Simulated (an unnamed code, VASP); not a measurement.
SiC: VASP beside the unnamed code

```
CELL_PARAMETERS angstrom
0.00000 2.17900 2.17900
2.17900 0.00000 2.17900
2.17900 2.17900 0.00000
ATOMIC_POSITIONS crystal
Si 0.00000 0.00000 0.00000
C 0.75000 0.75000 0.75000
```

Alike in both runs: task single point; functional revPBE; dispersion D3(BJ); k mesh 4 × 4 × 4; no spin polarisation.

|  | VASP | unnamed code |
| --- | --- | --- |
| version | VASP 6.6.1 | unnamed code |
| potentials or method | VASP PAW PBE potentials, release 64 (Si, C), cutoff 600 eV | plane waves, PAW |
| occupations | gaussian, width 0.01 eV | fixed |
| valence electrons in the cell | 8 | 8 |

|  | VASP | unnamed code | unnamed code less VASP |
| --- | --- | --- | --- |
| gap on the k mesh at the Fermi level (eV) | 1.32 | 1.32 | +0.005 |

VASP's potentials were made for PBE, not for revPBE. The unnamed code's warnings: settled levels scf threshold loose.

The k mesh is coarse, so the values compare programs but aren't converged.

Time and hardware:

- unnamed code: 4.8 s of wall time on 1 thread of an Arm Neoverse V1.

Each run was timed once on a shared host, so it is rough. A run may also have computed things that aren't shown. The unnamed code was a development build.
